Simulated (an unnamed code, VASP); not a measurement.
# TiO2: VASP beside the unnamed code

Contents of INCAR:

```
SYSTEM = TiO2
PREC     = Accurate       ! precision mode
ENCUT    = 600            ! plane-wave cutoff, eV
EDIFF    = 1E-6           ! SCF threshold, eV
ISMEAR   = 0              ! smearing method
SIGMA    = 0.1            ! smearing width, eV
LREAL    = .FALSE.        ! projectors in reciprocal space
LASPH    = .TRUE.         ! aspherical terms in the spheres
NELM     = 200            ! most SCF steps
ALGO     = Normal         ! electronic algorithm
ISIF     = 2              ! what is computed and relaxed
LWAVE    = .FALSE.        ! write WAVECAR
LCHARG   = .FALSE.        ! write CHGCAR
ISPIN    = 2              ! spin polarisation
MAGMOM   = 1 1 0 0 0 0    ! initial moments
LORBIT   = 11             ! projections on sites
LMAXMIX  = 4              ! l up to which the mixer works
LDAU     = .TRUE.         ! DFT+U
LDAUTYPE = 2            
LDAUL    = 2 -1           ! shell
LDAUU    = 4 0            ! U, eV
LDAUJ    = 0 0          
LDAUPRINT= 1            
GGA      = PE             ! functional
NBANDS   = 37             ! bands
GGA_COMPAT= .FALSE.
```

File KPOINTS:

```
Automatic mesh
0
G
  6 6 6
  0 0 0
```

File POSCAR:

```
TiO2
1.0
   -1.8925000000      1.8925000000      4.7570000000
    1.8925000000     -1.8925000000      4.7570000000
    1.8925000000      1.8925000000     -4.7570000000
Ti O
2 4
Direct
    0.0000000000      0.0000000000      0.0000000000
    0.7500000000      0.2500000000      0.5000000000
    0.2066000000      0.2066000000      0.0000000000
    0.9566000000      0.4566000000      0.5000000000
    0.5434000000      0.0434000000      0.5000000000
    0.7934000000      0.7934000000      0.0000000000
```

Input for the unnamed code:

```yaml
crystal:
  lattice:
    - [-1.8925, 1.8925, 4.757]
    - [1.8925, -1.8925, 4.757]
    - [1.8925, 1.8925, -4.757]
  atoms:
    - { symbol: Ti, position: [0.0, 0.0, 0.0], spin: 1.0 }
    - { symbol: Ti, position: [0.75, 0.25, 0.5], spin: 1.0 }
    - { symbol: O, position: [0.2066, 0.2066, 0.0] }
    - { symbol: O, position: [0.9566, 0.4566, 0.5] }
    - { symbol: O, position: [0.5434, 0.0434, 0.5] }
    - { symbol: O, position: [0.7934, 0.7934, 0.0] }
basis:
  ecutwfc: 520.0
kpoints:
  mp_grid: { grid: [6, 6, 6] }
hamiltonian:
  xc: pbe
  hubbard: { sites: [{ species: Ti, l: d, u_eff: 4.0 }] }
scf:
  occupations: { method: gaussian, width: 0.1 }
  lower_state_search: "off"
output:
  forces: true
  stress: true
  eigenvalues: true
  populations: true
magnetization:
  spin_polarized: true
```

Alike in both runs: task single point; functional PBE; k mesh 6 × 6 × 6; occupations gaussian, width 0.1 eV; collinear spin; Hubbard terms Ti d U = 4.0 eV.

|  | VASP | unnamed code |
| --- | --- | --- |
| version | VASP 6.6.1 | unnamed code |
| potentials or method | VASP PAW PBE potentials, release 64 (Ti_sv, O) | scalar-relativistic, plane waves, PAW |
| plane-wave cutoff (eV) | 600 | 520 |
| valence electrons in the cell | 48 | 48 |

|  | VASP | unnamed code | unnamed code less VASP |
| --- | --- | --- | --- |
| gap on the k mesh at the Fermi level (eV) | 2.79 | 2.75 | -0.032 |
| least direct gap on the mesh (eV) | 3.08 | 3.03 | -0.046 |
| pressure (GPa) | 13.9 | 9.3 | -4.59 |
| traceless stress, the component that is largest in VASP (GPa) | 1.85 | 2.32 | +0.469 |
| rms of the force components (eV/Å) | 0.228 | 0.144 | -0.0843 |
| net moment per atom (μB) | 0.00 | 0.00 | 0.000 |

The programs project onto different local orbitals, so the same U acts differently, and such runs can settle in different states. Atom by atom the forces differ by 0.084 eV/Å (rms over components). The unnamed code's warnings: seeded moment not kept.

Cost of the runs:

- unnamed code: 30 s of wall time on 2 threads of an Intel Xeon at 2.5 GHz (Skylake/Cascade Lake), started by `dft run input.yaml --threads 2 --pin off --max-ram 4096MiB --backend cpu --events-out ev --progress --plain --runs-dir out`.

Each time is that of a single run on a shared host, so it is rough. A run may also have computed things that aren't shown. The unnamed code was a development build. These times show the scale of the cost.
